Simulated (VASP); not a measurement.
# Ni2Sb2Pd (I4/mmm) in VASP: single point with PBE+U

Aim: the single point of Ni2Sb2Pd with PBE+U.

Everything below comes from runs of VASP 6.6.1. Logs are shortened: lines on timing, memory, paths and dates and some standing lists are left out, and cuts for length are marked.

**1. The cell of the first run**

It takes space group I4/mmm (No. 139, tetragonal). The conventional cell has a = 4.192 Å, b = 4.192 Å, c = 10.249 Å, α = 90.00°, β = 90.00°, γ = 90.00°. Within 4.2 Å of Pd (site symmetry 4/mmm) lie 10 Sb at 3.20 to 3.92 Å and 8 Ni at 3.31 Å and 4 Pd at 4.19 Å. Within 3.2 Å of Sb (site symmetry 4mm) lie 1 Sb at 2.40 Å and 4 Ni at 2.50 Å and 4 Pd at 3.20 Å. Within 3.4 Å of Ni (site symmetry -4m2) lie 4 Sb at 2.50 Å and 4 Ni at 2.96 Å and 4 Pd at 3.31 Å.

**2. Single point, PBE+U**

INCAR

```
SYSTEM = Ni2Sb2Pd
PREC = Accurate
ENCUT = 690
EDIFF = 1E-6
ISMEAR = 0
SIGMA = 0.0666
LREAL = .FALSE.
LASPH = .TRUE.
NELM = 200
ALGO = Normal
ISIF = 2
LWAVE = .FALSE.
LCHARG = .FALSE.
LMAXMIX = 4
LDAU = .TRUE.
LDAUTYPE = 2
LDAUL = 2 -1 -1
LDAUU = 1 0 0
LDAUJ = 0 0 0
LDAUPRINT = 1
GGA = PE
NBANDS = 50
GGA_COMPAT = .FALSE.
```

KPOINTS

```
regular mesh
0
G
  5 5 5
  0 0 0
```

POSCAR

```
Ni2Sb2Pd
1.0
    0.0000000000      4.1923480000      0.0000000000
    4.1923480000      0.0000000000      0.0000000000
    2.0961740000      2.0961740000     -5.1246000000
Pd Sb Ni
1 2 2
Direct
    0.0000000000      0.0000000000      0.0000000000
    0.3828000000      0.3828000000      0.2344000000
    0.6172000000      0.6172000000      0.7656000000
    0.7500000000      0.2500000000      0.5000000000
    0.2500000000      0.7500000000      0.5000000000
```

Potentials or basis: VASP PAW PBE potentials, release 64 (Pd_sv_GW, Sb_d_GW, Ni_sv_GW).

Command:

```sh
cat potpaw_PBE.64/Pd_sv_GW/POTCAR potpaw_PBE.64/Sb_d_GW/POTCAR potpaw_PBE.64/Ni_sv_GW/POTCAR > POTCAR
mpirun -np 1 vasp_std > vasp.out
```

OUTCAR:

```text
SYSTEM = Ni2Sb2Pd
   PREC = Accurate
   ENCUT = 690
   EDIFF = 1E-6
   ISMEAR = 0
   LREAL = .FALSE.
   LASPH = .TRUE.
   NELM = 200
   ISIF = 2
   GGA = PE

 ion  position               nearest neighbor table
   1  0.000  0.000  0.000-
   2  0.383  0.383  0.234-   3 2.40   4 2.50   5 2.50   5 2.50   4 2.50
   3  0.617  0.617  0.766-   2 2.40   4 2.50   5 2.50   4 2.50   5 2.50
   4  0.750  0.250  0.500-   2 2.50   3 2.50   2 2.50   3 2.50
   5  0.250  0.750  0.500-   2 2.50   3 2.50   2 2.50   3 2.50

  LATTYP: Found a body centered tetragonal cell.
 ALAT       =     4.1923480000
 C/A-ratio  =     2.4447397974

  Lattice vectors:

 A1 = (  -2.0961740000,   2.0961740000,   5.1246000000)
 A2 = (   2.0961740000,  -2.0961740000,   5.1246000000)
 A3 = (   2.0961740000,   2.0961740000,  -5.1246000000)

Analysis of symmetry for initial positions (statically):
=====================================================================
 Subroutine PRICEL returns:
 Original cell was already a primitive cell.

 Routine SETGRP: Setting up the symmetry group for a
 body centered tetragonal supercell.

 Subroutine GETGRP returns: Found 16 space group operations
 (whereof 16 operations were pure point group operations)
 out of a pool of 16 trial point group operations.

The static configuration has the point symmetry D_4h.

Analysis of symmetry for dynamics (positions and initial velocities):
=====================================================================
 Subroutine PRICEL returns:
 Original cell was already a primitive cell.

 Routine SETGRP: Setting up the symmetry group for a
 body centered tetragonal supercell.

 Subroutine GETGRP returns: Found 16 space group operations
 (whereof 16 operations were pure point group operations)
 out of a pool of 16 trial point group operations.

The dynamic configuration has the point symmetry D_4h.

 Subroutine INISYM returns: Found 16 space group operations
 (whereof 16 operations are pure point group operations),
 and found     1 'primitive' translations

----------------------------------------------------------------------------------------

                                     Primitive cell

  volume of cell :      90.0689

  direct lattice vectors                    reciprocal lattice vectors
     0.000000000  4.192348000  0.000000000     0.000000000  0.238529817  0.097568591
     4.192348000  0.000000000  0.000000000     0.238529817  0.000000000  0.097568591
     2.096174000  2.096174000 -5.124600000     0.000000000  0.000000000 -0.195137181

  length of vectors
     4.192348000  4.192348000  5.920254727     0.257713219  0.257713219  0.195137181

  position of ions in fractional coordinates (direct lattice)
     0.000000000  0.000000000  0.000000000
     0.382800000  0.382800000  0.234400000
     0.617200000  0.617200000  0.765600000
     0.750000000  0.250000000  0.500000000
     0.250000000  0.750000000  0.500000000

  ion indices of the primitive-cell ions
   primitive index   ion index
                 1           1
                 2           2
                 3           3
                 4           4
                 5           5

----------------------------------------------------------------------------------------

 KPOINTS: regular mesh

Automatic generation of k-mesh.
 Grid dimensions read from file:
 generate k-points for:    5    5    5

 Generating k-lattice:

  Cartesian coordinates                     Fractional coordinates (reciprocal lattice)
     0.000000000  0.047705963  0.019513718     0.200000000  0.000000000  0.000000000
     0.047705963  0.000000000  0.019513718     0.000000000  0.200000000  0.000000000
     0.000000000  0.000000000 -0.039027436     0.000000000  0.000000000  0.200000000

  Length of vectors
     0.051542644  0.051542644  0.039027436

  Shift w.r.t. Gamma in fractional coordinates (k-lattice)
     0.000000000  0.000000000  0.000000000

 Subroutine IBZKPT returns following result:
 ===========================================

 Found     18 irreducible k-points:

 Following reciprocal coordinates:
            Coordinates               Weight
  0.000000  0.000000  0.000000      1.000000
  0.200000  0.000000  0.000000      8.000000
  0.400000  0.000000 -0.000000      8.000000
  0.200000  0.200000  0.000000      8.000000
  0.400000  0.200000 -0.000000     16.000000
 -0.400000  0.200000  0.000000     16.000000
[... 10 lines left out ...]
  0.000000  0.000000  0.400000      2.000000
 -0.200000  0.000000  0.400000      4.000000
   k-points           NKPTS =     18   k-points in BZ     NKDIM =     18   number of bands    NBANDS=     50
   number of dos      NEDOS =    301   number of ions     NIONS =      5
   total plane-waves  NPLWV =  69984
   dimension x,y,z NGX =    36 NGY =   36 NGZ =   54
   dimension x,y,z NGXF=    72 NGYF=   72 NGZF=  108
   ions per type =               1   2   2
   NGX,Y,Z   is equivalent  to a cutoff of  14.28, 14.28, 15.16 a.u.
   NGXF,Y,Z  is equivalent  to a cutoff of  28.55, 28.55, 30.33 a.u.
 SYSTEM =  Ni2Sb2Pd
   PREC   = accura    normal or accurate (medium, high low for compatibility)
   ISTART =      0    job   : 0-new  1-cont  2-samecut
   ICHARG =      2    charge: 1-file 2-atom 10-const
   ISPIN  =      1    spin polarized calculation?
   LNONCOLLINEAR =      F non collinear calculations
   LSORBIT =      F    spin-orbit coupling
   LASPH  =      T    aspherical Exc in radial PAW
   ENCUT  =  690.0 eV  50.71 Ry    7.12 a.u.   8.98  8.98 12.68*2*pi/ulx,y,z
   NELM   =    200;   NELMIN=  2; NELMDL= -5     # of ELM steps
   EDIFF  = 0.1E-05   stopping-criterion for ELM
   LREAL  =      F    real-space projection
   EDIFFG = 0.1E-04   stopping-criterion for IOM
   NSW    =      0    number of steps for IOM
   IBRION =     -1    ionic relax: 0-MD 1-quasi-New 2-CG
   NFREE  =      0    steps in history (QN), initial steepest desc. (CG)
   ISIF   =      2    stress and relaxation
   ISYM   =      2    0-nonsym 1-usesym 2-fastsym
   POTIM  = 0.5000    time-step for ionic-motion
   TEBEG  =    0.0;   TEEND  =   0.0 temperature during run
   PSTRESS=    0.0 pullay stress
   NELECT =      84.0000    total number of electrons
   NUPDOWN=      -1.0000    fix difference up-down
   EMIN   =  10.00;   EMAX   =-10.00  energy-range for DOS
   EFERMI =   0.00;   METHOD = LEGACY
   ISMEAR =     0;   SIGMA  =   0.07  broadening in eV -4-tet -1-fermi 0-gaus
   EFERMI_NEDOS =   21; number of points for ismear=-14 and -15
   IALGO  =     38    algorithm
   IMIX   =      4    mixing-type and parameters
     AMIX     =   0.40;   BMIX     =  1.00
     AMIX_MAG =   1.60;   BMIX_MAG =  1.00
  volume/ion in A,a.u.               =      18.01       121.56
  Fermi-wavevector in a.u.,A,eV,Ry     =   1.599471  3.022562 34.807889  2.558308
  Thomas-Fermi vector in A             =   2.696759
   LORBIT       =      0    0 simple, 1 ext, 2 COOP (PROOUT), +10 PAW based schemes
 LDA+U is selected, type is set to LDAUTYPE =  2
   angular momentum for each species LDAUL =     2   -1   -1
   U (eV)           for each species LDAUU =   1.0  0.0  0.0
   J (eV)           for each species LDAUJ =   0.0  0.0  0.0
   GGA     = PE    functional components
   LHFCALC =     F    Hartree Fock is set to
   AEXX    =    0.0000 exact exchange contribution
   IVDW    =     0    specifies the selected vdW correction
   LEPSILON=     F    determine dielectric tensor
   LRPA    =     F    only Hartree local field effects (RPA)
 non-spin polarized calculation
 Gauss-broadening in eV      SIGMA  =   0.07
  energy-cutoff  :      690.00
  volume of cell :       90.07
 maximum number of plane-waves:      3729
   NGX = 17   NGY = 17   NGZ = 25

atom =   1  type =  1  l = 2

 onsite density matrix

spin component  1

  0.7654 -0.0000  0.0000 -0.0000 -0.0000
 -0.0000  0.7502 -0.0000  0.0000  0.0000
  0.0000 -0.0000  0.7849  0.0000 -0.0000
 -0.0000  0.0000  0.0000  0.7502 -0.0000
 -0.0000  0.0000 -0.0000 -0.0000  0.7953

spin component  2

  0.7654 -0.0000  0.0000 -0.0000 -0.0000
 -0.0000  0.7502 -0.0000  0.0000  0.0000
  0.0000 -0.0000  0.7849  0.0000 -0.0000
 -0.0000  0.0000  0.0000  0.7502 -0.0000
 -0.0000  0.0000 -0.0000 -0.0000  0.7953

 occupancies and eigenvectors

  o =  0.7502  v =  0.0000  0.3406  0.0000 -0.9402 -0.0000  0.0000  0.0000  0.0000  0.0000  0.0000      0.0000  0.0000  0.0000  0.0000  0.0000  0.0000  0.0000  0.0000  0.0000  0.0000
  o =  0.7502  v =  0.0000  0.0000  0.0000  0.0000  0.0000  0.0000  0.3406  0.0000 -0.9402 -0.0000      0.0000  0.0000  0.0000  0.0000  0.0000  0.0000  0.0000  0.0000  0.0000  0.0000
  o =  0.7502  v =  0.0000  0.9402 -0.0000  0.3406  0.0000  0.0000  0.0000  0.0000  0.0000  0.0000      0.0000  0.0000  0.0000  0.0000  0.0000  0.0000  0.0000  0.0000  0.0000  0.0000
  o =  0.7502  v =  0.0000  0.0000  0.0000  0.0000  0.0000  0.0000  0.9402 -0.0000  0.3406  0.0000      0.0000  0.0000  0.0000  0.0000  0.0000  0.0000  0.0000  0.0000  0.0000  0.0000
  o =  0.7654  v =  1.0000  0.0000  0.0000  0.0000  0.0000  0.0000  0.0000  0.0000  0.0000  0.0000      0.0000  0.0000  0.0000  0.0000  0.0000  0.0000  0.0000  0.0000  0.0000  0.0000
  o =  0.7654  v =  0.0000  0.0000  0.0000  0.0000  0.0000  1.0000  0.0000  0.0000  0.0000  0.0000      0.0000  0.0000  0.0000  0.0000  0.0000  0.0000  0.0000  0.0000  0.0000  0.0000
  o =  0.7849  v =  0.0000  0.0000 -1.0000 -0.0000 -0.0000  0.0000  0.0000  0.0000  0.0000  0.0000      0.0000  0.0000  0.0000  0.0000  0.0000  0.0000  0.0000  0.0000  0.0000  0.0000
  o =  0.7849  v =  0.0000  0.0000  0.0000  0.0000  0.0000  0.0000  0.0000 -1.0000 -0.0000 -0.0000      0.0000  0.0000  0.0000  0.0000  0.0000  0.0000  0.0000  0.0000  0.0000  0.0000
  o =  0.7953  v =  0.0000  0.0000  0.0000  0.0000  0.0000  0.0000 -0.0000 -0.0000 -0.0000  1.0000      0.0000  0.0000  0.0000  0.0000  0.0000  0.0000  0.0000  0.0000  0.0000  0.0000
  o =  0.7953  v =  0.0000 -0.0000 -0.0000 -0.0000  1.0000  0.0000  0.0000  0.0000  0.0000  0.0000      0.0000  0.0000  0.0000  0.0000  0.0000  0.0000  0.0000  0.0000  0.0000  0.0000

 number of electron      84.0000005 magnetization

 Free energy of the ion-electron system (eV)
  ---------------------------------------------------
  ext. energy  EPLUGINS =         0.00000000
  ---------------------------------------------------
  free energy    TOTEN  =       -22.64101956 eV

  energy without entropy =      -22.63587840  energy(sigma->0) =      -22.63844898

 E-fermi :   7.1536     XC(G=0): -11.8074

 val. band max:        7.0975165337   @ k =   0.4000   0.4000   0.2000
 cond. band min:       7.1837479210   @ k =  -0.2000  -0.4000   0.2000
 fundamental gap:      0.0862313873
 Fermi energy:         7.1535694179

 k-point     1 :       0.0000    0.0000    0.0000
  band No.  band energies     occupation
      1     -96.0322      2.00000
      2     -96.0305      2.00000
      3     -76.3371      2.00000
      4     -56.4743      2.00000
      5     -56.4743      2.00000
      6     -56.4597      2.00000
[... 42 lines left out ...]
     49      14.5563      0.00000
     50      14.6014      0.00000

 k-point     2 :       0.2000    0.0000    0.0000
  band No.  band energies     occupation
      1     -96.0322      2.00000
      2     -96.0307      2.00000
      3     -76.3371      2.00000
      4     -56.4730      2.00000
      5     -56.4730      2.00000
      6     -56.4612      2.00000
[... 42 lines left out ...]
     49      13.2579      0.00000
     50      13.3371      0.00000

 k-point     3 :       0.4000    0.0000   -0.0000
  band No.  band energies     occupation
      1     -96.0318      2.00000
      2     -96.0312      2.00000
      3     -76.3371      2.00000
      4     -56.4695      2.00000
      5     -56.4693      2.00000
      6     -56.4650      2.00000
[... 42 lines left out ...]
     49      12.5438      0.00000
     50      14.5917      0.00000

 k-point     4 :       0.2000    0.2000    0.0000
  band No.  band energies     occupation
      1     -96.0322      2.00000
      2     -96.0309      2.00000
      3     -76.3371      2.00000
      4     -56.4749      2.00000
      5     -56.4689      2.00000
      6     -56.4654      2.00000
[... 681 lines left out ...]
 k-point    17 :       0.0000    0.0000    0.4000
  band No.  band energies     occupation
      1     -96.0323      2.00000
      2     -96.0304      2.00000
      3     -76.3371      2.00000
      4     -56.4743      2.00000
      5     -56.4743      2.00000
      6     -56.4597      2.00000
[... 42 lines left out ...]
     49      12.5635      0.00000
     50      12.6092      0.00000

 k-point    18 :      -0.2000    0.0000    0.4000
  band No.  band energies     occupation
      1     -96.0322      2.00000
      2     -96.0307      2.00000
      3     -76.3371      2.00000
      4     -56.4731      2.00000
      5     -56.4730      2.00000
      6     -56.4612      2.00000
[... 42 lines left out ...]
     49      12.5222      0.00000
     50      13.2962      0.00000

------------------------ aborting loop because EDIFF is reached ----------------------------------------

  FORCE on cell =-STRESS in cart. coord.  units (eV):
  Direction    XX          YY          ZZ          XY          YZ          ZX
  --------------------------------------------------------------------------------------
  -------------------------------------------------------------------------------------
  Total       -0.9771904     -0.9771904     12.2615149      0.0000000     -0.0000000     -0.0000000
  in kB      -17.3826162    -17.3826162    218.1122656      0.0000000     -0.0000000     -0.0000000
  external PRESSURE =      61.1156777 kB  Pullay stress =       0.0000000 kB

 VOLUME and BASIS-vectors are now :
 -----------------------------------------------------------------------------
  energy-cutoff  :      690.00
  volume of cell :       90.07
      direct lattice vectors                 reciprocal lattice vectors
     0.000000000  4.192348000  0.000000000     0.000000000  0.238529817  0.097568591
     4.192348000  0.000000000  0.000000000     0.238529817  0.000000000  0.097568591
     2.096174000  2.096174000 -5.124600000     0.000000000  0.000000000 -0.195137181

 POSITION                                       TOTAL-FORCE (eV/Angst)
 -----------------------------------------------------------------------------------
      0.00000      0.00000      0.00000         0.000000     -0.000000      0.000000
      2.09617      2.09617     -1.20121         0.000000      0.000000     -4.659453
      4.19235      4.19235     -3.92339        -0.000000     -0.000000      4.659453
      2.09617      4.19235     -2.56230         0.000000     -0.000000      0.000000
      4.19235      2.09617     -2.56230        -0.000000      0.000000      0.000000
 -----------------------------------------------------------------------------------
    total drift:                                0.000000      0.000000     -0.000000

  FREE ENERGIE OF THE ION-ELECTRON SYSTEM (eV)
  ---------------------------------------------------
  free  energy   TOTEN  =       -22.6410195616 eV

  energy  without entropy=      -22.6358783989  energy(sigma->0) =      -22.63844898
```

Wall time 3.4 min (1 thread of AMD EPYC 7R13 (Zen 3), shared host); peak memory 0.33 GiB.

Results:

```yaml
Free_energy: -22.6410 eV
Pressure: 6.1 GPa
Largest_force: 4.659 eV/Å
Band_gap_on_the_k_mesh: zero (bands 42 and 43 overlap by 0.56 eV)
```

Forces on the atoms (eV/Å):
```
Pd   0.000  0.000  0.000
Sb   0.000  0.000 -4.659
Sb   0.000  0.000  4.659
Ni   0.000  0.000  0.000
Ni   0.000  0.000  0.000
```

Levels at points of the mesh, in eV from the Fermi level:
```tsv
k point	band 39	band 40	band 41	band 42	band 43	band 44	band 45	band 46
(0.00, 0.00, 0.00)	-1.41	-1.02	0.15	0.15	0.32	0.32	1.16	3.00
```

Eigenvalues of the final occupation matrices:
```
    site  spin  trace               eigenvalues
site 1 d     1   3.85  0.75 0.75 0.77 0.78 0.80
site 1 d     2   3.85  0.75 0.75 0.77 0.78 0.80
```

Caveat: the stress differs along the axes, from -2 to 22 GPa; spin-orbit coupling is left out, which moves the levels of the heavy elements; U without spin polarisation on a metal has little footing; the U is typed as a test and isn't derived for this compound; forces of over 1 eV/Å act on the atoms, so gaps and moduli don't describe the material at rest.

The gap in the log of VASP goes by the Fermi energy; the results here count the filled bands.